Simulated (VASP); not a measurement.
# ZnO in VASP: notebook

The runs below take ZnO through single point, with PBE+D3(BJ).

Program: VASP 6.6.1. These are calculated values, not measurements. Logs are shortened: lines on timing, memory, paths and dates and some standing lists are left out, and cuts for length are marked.

**1. The cell of the first run**

The cell holds a slab with vacuum, 4 atoms: a = 3.271 Å, b = 3.271 Å, c = 17.500 Å, α = 90.00°, β = 90.00°, γ = 120.00°.

**2. Single point, PBE+D3(BJ)**

INCAR

```
ALGO     = Normal         # electronic algorithm
DIPOL    = 0.5 0.5 0.357
EDIFF    = 1E-6           # SCF threshold, eV
ENCUT    = 520            # plane-wave cutoff, eV
GGA      = PE             # functional
GGA_COMPAT= F            
IDIPOL   = 3            
ISIF     = 2              # what is computed and relaxed
ISMEAR   = 0              # smearing method
IVDW     = 12             # dispersion correction
LASPH    = T              # aspherical terms in the spheres
LCHARG   = F              # write CHGCAR
LDIPOL   = T            
LREAL    = F              # projectors in reciprocal space
LWAVE    = F              # write WAVECAR
NBANDS   = 26             # bands
NELM     = 120            # most SCF steps
NELMDL   = -8           
PREC     = Accurate       # precision mode
SIGMA    = 0.05           # smearing width, eV
```

KPOINTS

```
k-points
0
Gamma
  9 9 1
```

POSCAR

```
ZnO
1.0
    3.2707358126      0.0000000000      0.0000000000
   -1.6353679063      2.8325403027      0.0000000000
    0.0000000000      0.0000000000     17.5000000000
Zn O
2 2
Direct
    0.3333333333      0.6666666667      0.2571428571
    0.3333333333      0.6666666667      0.4571428571
    0.6666666667      0.3333333333      0.2571428571
    0.6666666667      0.3333333333      0.4571428571
```

Potentials or basis: VASP PAW PBE potentials, release 64 (Zn, O).

Command:

```sh
> cat potpaw_PBE.64/Zn/POTCAR potpaw_PBE.64/O/POTCAR > POTCAR
> mpirun -np 1 vasp_std > vasp.out
```

OUTCAR:

```text
EDIFF = 1E-6
   ENCUT = 520
   GGA = PE
   ISIF = 2
   ISMEAR = 0
   IVDW = 12
   LASPH = T
   LREAL = F
   NELM = 120
   NELMDL = -8
   PREC = Accurate
 IVDW          = 12

 ion  position               nearest neighbor table
   1  0.333  0.667  0.257-   3 1.89   3 1.89   3 1.89
   2  0.333  0.667  0.457-   4 1.89   4 1.89   4 1.89
   3  0.667  0.333  0.257-   1 1.89   1 1.89   1 1.89
   4  0.667  0.333  0.457-   2 1.89   2 1.89   2 1.89

  LATTYP: Found a hexagonal cell.
 ALAT       =     3.2707358126
 C/A-ratio  =     5.3504779972

  Lattice vectors:

 A1 = (   3.2707358126,   0.0000000000,   0.0000000000)
 A2 = (  -1.6353679063,   2.8325403027,   0.0000000000)
 A3 = (   0.0000000000,   0.0000000000,  17.5000000000)

Analysis of symmetry for initial positions (statically):
=====================================================================
 Subroutine PRICEL returns:
 Original cell was already a primitive cell.

 Routine SETGRP: Setting up the symmetry group for a
 hexagonal supercell.

 Subroutine GETGRP returns: Found 12 space group operations
 (whereof  6 operations were pure point group operations)
 out of a pool of 24 trial point group operations.

The static configuration has the point symmetry C_3v.
 The point group associated with its full space group is D_3h.

Analysis of symmetry for dynamics (positions and initial velocities):
=====================================================================
 Subroutine PRICEL returns:
 Original cell was already a primitive cell.

 Routine SETGRP: Setting up the symmetry group for a
 hexagonal supercell.

 Subroutine GETGRP returns: Found 12 space group operations
 (whereof  6 operations were pure point group operations)
 out of a pool of 24 trial point group operations.

The dynamic configuration has the point symmetry C_3v.
 The point group associated with its full space group is D_3h.

 Subroutine INISYM returns: Found 12 space group operations
 (whereof  6 operations are pure point group operations),
 and found     1 'primitive' translations

----------------------------------------------------------------------------------------

                                     Primitive cell

  volume of cell :     162.1286

  direct lattice vectors                    reciprocal lattice vectors
     3.270735813  0.000000000  0.000000000     0.305741600  0.176519995  0.000000000
    -1.635367906  2.832540303  0.000000000     0.000000000  0.353039990  0.000000000
     0.000000000  0.000000000 17.500000000     0.000000000  0.000000000  0.057142857

  length of vectors
     3.270735813  3.270735813 17.500000000     0.353039990  0.353039990  0.057142857

  position of ions in fractional coordinates (direct lattice)
     0.333333333  0.666666667  0.257142857
     0.333333333  0.666666667  0.457142857
     0.666666667  0.333333333  0.257142857
     0.666666667  0.333333333  0.457142857

  ion indices of the primitive-cell ions
   primitive index   ion index
                 1           1
                 2           2
                 3           3
                 4           4

----------------------------------------------------------------------------------------

 KPOINTS: k-points

Automatic generation of k-mesh.
 Grid dimensions read from file:
 generate k-points for:    9    9    1

 Generating k-lattice:

  Cartesian coordinates                     Fractional coordinates (reciprocal lattice)
     0.033971289  0.019613333  0.000000000     0.111111111  0.000000000  0.000000000
     0.000000000  0.039226666  0.000000000     0.000000000  0.111111111  0.000000000
     0.000000000  0.000000000  0.057142857     0.000000000  0.000000000  1.000000000

  Length of vectors
     0.039226666  0.039226666  0.057142857

  Shift w.r.t. Gamma in fractional coordinates (k-lattice)
     0.000000000  0.000000000  0.000000000

 Subroutine IBZKPT returns following result:
 ===========================================

 Found     12 irreducible k-points:

 Following reciprocal coordinates:
            Coordinates               Weight
  0.000000  0.000000  0.000000      1.000000
  0.111111  0.000000  0.000000      6.000000
  0.222222  0.000000  0.000000      6.000000
  0.333333  0.000000  0.000000      6.000000
  0.444444  0.000000  0.000000      6.000000
  0.111111  0.111111  0.000000      6.000000
  0.222222  0.111111  0.000000     12.000000
  0.333333  0.111111  0.000000     12.000000
  0.444444  0.111111  0.000000      6.000000
  0.222222  0.222222  0.000000      6.000000
  0.333333  0.222222  0.000000     12.000000
  0.333333  0.333333  0.000000      2.000000
   k-points           NKPTS =     12   k-points in BZ     NKDIM =     12   number of bands    NBANDS=     26
   number of dos      NEDOS =    301   number of ions     NIONS =      4
   total plane-waves  NPLWV =  80640
   dimension x,y,z NGX =    24 NGY =   24 NGZ =  140
   dimension x,y,z NGXF=    48 NGYF=   48 NGZF=  280
   ions per type =               2   2
   NGX,Y,Z   is equivalent  to a cutoff of  12.20, 12.20, 13.30 a.u.
   NGXF,Y,Z  is equivalent  to a cutoff of  24.40, 24.40, 26.60 a.u.
 SYSTEM =  unknown system
   PREC   = accura    normal or accurate (medium, high low for compatibility)
   ISTART =      0    job   : 0-new  1-cont  2-samecut
   ICHARG =      2    charge: 1-file 2-atom 10-const
   ISPIN  =      1    spin polarized calculation?
   LNONCOLLINEAR =      F non collinear calculations
   LSORBIT =      F    spin-orbit coupling
   LASPH  =      T    aspherical Exc in radial PAW
   ENCUT  =  520.0 eV  38.22 Ry    6.18 a.u.   6.08  6.08 32.54*2*pi/ulx,y,z
   NELM   =    120;   NELMIN=  2; NELMDL= -8     # of ELM steps
   EDIFF  = 0.1E-05   stopping-criterion for ELM
   LREAL  =      F    real-space projection
   EDIFFG = 0.1E-04   stopping-criterion for IOM
   NSW    =      0    number of steps for IOM
   IBRION =     -1    ionic relax: 0-MD 1-quasi-New 2-CG
   NFREE  =      0    steps in history (QN), initial steepest desc. (CG)
   ISIF   =      2    stress and relaxation
   ISYM   =      2    0-nonsym 1-usesym 2-fastsym
   POTIM  = 0.5000    time-step for ionic-motion
   TEBEG  =    0.0;   TEEND  =   0.0 temperature during run
   PSTRESS=    0.0 pullay stress
   NELECT =      36.0000    total number of electrons
   NUPDOWN=      -1.0000    fix difference up-down
   EMIN   =  10.00;   EMAX   =-10.00  energy-range for DOS
   EFERMI =   0.00;   METHOD = LEGACY
   ISMEAR =     0;   SIGMA  =   0.05  broadening in eV -4-tet -1-fermi 0-gaus
   EFERMI_NEDOS =   21; number of points for ismear=-14 and -15
   IALGO  =     38    algorithm
   IMIX   =      4    mixing-type and parameters
     AMIX     =   0.40;   BMIX     =  1.00
     AMIX_MAG =   1.60;   BMIX_MAG =  1.00
  volume/ion in A,a.u.               =      40.53       273.52
  Fermi-wavevector in a.u.,A,eV,Ry     =   0.991340  1.873360 13.371183  0.982754
  Thomas-Fermi vector in A             =   2.123074
   LORBIT       =      0    0 simple, 1 ext, 2 COOP (PROOUT), +10 PAW based schemes
   GGA     = PE    functional components
   LHFCALC =     F    Hartree Fock is set to
   AEXX    =    0.0000 exact exchange contribution
   IVDW    =    12    specifies the selected vdW correction
   LEPSILON=     F    determine dielectric tensor
   LRPA    =     F    only Hartree local field effects (RPA)
 non-spin polarized calculation
 Gauss-broadening in eV      SIGMA  =   0.05
  energy-cutoff  :      520.00
  volume of cell :      162.13
 maximum number of plane-waves:      4398
   NGX = 13   NGY = 13   NGZ = 65

 dipolmoment           0.000000      0.000000      0.000049 electrons x Angstroem

 number of electron      36.0000061 magnetization

 dipolmoment           0.000000      0.000000     -0.000005 electrons x Angstroem

 Free energy of the ion-electron system (eV)
  ---------------------------------------------------
  ext. energy  EPLUGINS =         0.00000000
  ---------------------------------------------------
  free energy    TOTEN  =       -16.92493409 eV

  energy without entropy =      -16.92493409  energy(sigma->0) =      -16.92493409

 E-fermi :  -3.0417     XC(G=0):  -4.1112

 val. band max:       -3.3153029649   @ k =   0.0000   0.0000   0.0000
 cond. band min:      -2.1070035719   @ k =   0.0000   0.0000   0.0000
 fundamental gap:      1.2082993930
 Fermi energy:        -3.0417211221

 k-point     1 :       0.0000    0.0000    0.0000
  band No.  band energies     occupation
      1     -20.8875      2.00000
      2     -20.8337      2.00000
      3      -9.5206      2.00000
      4      -9.5206      2.00000
      5      -9.5095      2.00000
      6      -9.5095      2.00000
[... 18 lines left out ...]
     25       4.1870      0.00000
     26       7.0419      0.00000

 k-point     2 :       0.1111    0.0000    0.0000
  band No.  band energies     occupation
      1     -20.8310      2.00000
      2     -20.7790      2.00000
      3      -9.5471      2.00000
      4      -9.5320      2.00000
      5      -9.4372      2.00000
      6      -9.4260      2.00000
[... 18 lines left out ...]
     25       4.3704      0.00000
     26       7.1770      0.00000

 k-point     3 :       0.2222    0.0000    0.0000
  band No.  band energies     occupation
      1     -20.6854      2.00000
      2     -20.6378      2.00000
      3      -9.5730      2.00000
      4      -9.5482      2.00000
      5      -9.2044      2.00000
      6      -9.1933      2.00000
[... 18 lines left out ...]
     25       4.8708      0.00000
     26       6.8602      0.00000

 k-point     4 :       0.3333    0.0000    0.0000
  band No.  band energies     occupation
      1     -20.5146      2.00000
      2     -20.4725      2.00000
      3      -9.5032      2.00000
      4      -9.4686      2.00000
      5      -8.8866      2.00000
      6      -8.8764      2.00000
[... 18 lines left out ...]
     25       5.3928      0.00000
     26       5.9504      0.00000

 k-point     5 :       0.4444    0.0000    0.0000
  band No.  band energies     occupation
      1     -20.4000      2.00000
      2     -20.3619      2.00000
      3      -9.3553      2.00000
      4      -9.3157      2.00000
      5      -8.6894      2.00000
      6      -8.6297      2.00000
[... 18 lines left out ...]
     25       5.8451      0.00000
     26       6.4468      0.00000

 k-point     6 :       0.1111    0.1111    0.0000
  band No.  band energies     occupation
      1     -20.7299      2.00000
      2     -20.6809      2.00000
      3      -9.5716      2.00000
      4      -9.5502      2.00000
      5      -9.2773      2.00000
      6      -9.2657      2.00000
[... 18 lines left out ...]
     25       4.7198      0.00000
     26       7.3392      0.00000

 k-point     7 :       0.2222    0.1111    0.0000
  band No.  band energies     occupation
      1     -20.5714      2.00000
      2     -20.5274      2.00000
      3      -9.5361      2.00000
      4      -9.5071      2.00000
      5      -8.9903      2.00000
      6      -8.9779      2.00000
[... 18 lines left out ...]
     25       5.3773      0.00000
     26       6.1019      0.00000

 k-point     8 :       0.3333    0.1111    0.0000
  band No.  band energies     occupation
      1     -20.4282      2.00000
      2     -20.3890      2.00000
      3      -9.3870      2.00000
      4      -9.3547      2.00000
      5      -8.6711      2.00000
      6      -8.6572      2.00000
[... 18 lines left out ...]
     25       5.6378      0.00000
     26       6.4150      0.00000

 k-point     9 :       0.4444    0.1111    0.0000
  band No.  band energies     occupation
      1     -20.3707      2.00000
      2     -20.3335      2.00000
      3      -9.2715      2.00000
      4      -9.2395      2.00000
      5      -8.6912      2.00000
      6      -8.5870      2.00000
[... 18 lines left out ...]
     25       6.2166      0.00000
     26       6.6974      0.00000

 k-point    10 :       0.2222    0.2222    0.0000
  band No.  band energies     occupation
      1     -20.4400      2.00000
      2     -20.4003      2.00000
      3      -9.3902      2.00000
      4      -9.3639      2.00000
      5      -8.6715      2.00000
      6      -8.6557      2.00000
[... 18 lines left out ...]
     25       5.9164      0.00000
     26       6.4266      0.00000

 k-point    11 :       0.3333    0.2222    0.0000
  band No.  band energies     occupation
      1     -20.3532      2.00000
      2     -20.3165      2.00000
      3      -9.1909      2.00000
      4      -9.1730      2.00000
      5      -8.6688      2.00000
      6      -8.5699      2.00000
[... 18 lines left out ...]
     25       6.1962      0.00000
     26       6.6338      0.00000

 k-point    12 :       0.3333    0.3333    0.0000
  band No.  band energies     occupation
      1     -20.3238      2.00000
      2     -20.2881      2.00000
      3      -9.0798      2.00000
      4      -9.0708      2.00000
      5      -8.6664      2.00000
      6      -8.5715      2.00000
[... 18 lines left out ...]
     25       6.3737      0.00000
     26       6.4843      0.00000

------------------------ aborting loop because EDIFF is reached ----------------------------------------

 vacuum level on the upper side and lower side of the slab       (xc-potential included)        -0.191        -0.195

 Edisp (eV)   -0.47147

 E8    (eV) :    -0.1848

  FORCE on cell =-STRESS in cart. coord.  units (eV):
  Direction    XX          YY          ZZ          XY          YZ          ZX
  --------------------------------------------------------------------------------------
  -------------------------------------------------------------------------------------
  Total       0.31775     0.31775    -0.00645     0.00000     0.00000     0.00000
  in kB       3.14001     3.14001    -0.06372     0.00000     0.00000     0.00000
  external pressure =        2.07 kB  Pullay stress =        0.00 kB

 VOLUME and BASIS-vectors are now :
 -----------------------------------------------------------------------------
  energy-cutoff  :      520.00
  volume of cell :      162.13
      direct lattice vectors                 reciprocal lattice vectors
     3.270735813  0.000000000  0.000000000     0.305741600  0.176519995  0.000000000
    -1.635367906  2.832540303  0.000000000     0.000000000  0.353039990  0.000000000
     0.000000000  0.000000000 17.500000000     0.000000000  0.000000000  0.057142857

 POSITION                                       TOTAL-FORCE (eV/Angst)
 -----------------------------------------------------------------------------------
     -0.00000      1.88836      4.50000        -0.000000     -0.000000      0.065756
     -0.00000      1.88836      8.00000        -0.000000     -0.000000     -0.065756
      1.63537      0.94418      4.50000        -0.000000      0.000000     -0.078143
      1.63537      0.94418      8.00000         0.000000      0.000000      0.078143
 -----------------------------------------------------------------------------------
    total drift:                                0.000010     -0.000006     -0.000219

  FREE ENERGIE OF THE ION-ELECTRON SYSTEM (eV)
  ---------------------------------------------------
  free  energy   TOTEN  =       -17.3963991835 eV

  energy  without entropy=      -17.3963991835  energy(sigma->0) =      -17.39639918

 vacuum level on the upper side and lower side of the slab         1.728         1.725
```

Wall time 2.1 min (1 thread of Intel Xeon 8259CL, shared host); peak memory 0.29 GiB.

What came out:

```yaml
Free_energy: -17.3964 eV
Largest_force: 0.078 eV/Å
Band_gap_on_the_k_mesh: 1.21 eV
Dispersion_energy_per_atom: -0.118 eV
```

Forces in eV/Å, atoms in the order of the input:
```
Zn   0.000  0.000  0.066
Zn   0.000  0.000 -0.066
O    0.000  0.000 -0.078
O    0.000  0.000  0.078
```

(Part 1 of 2 ends here.)
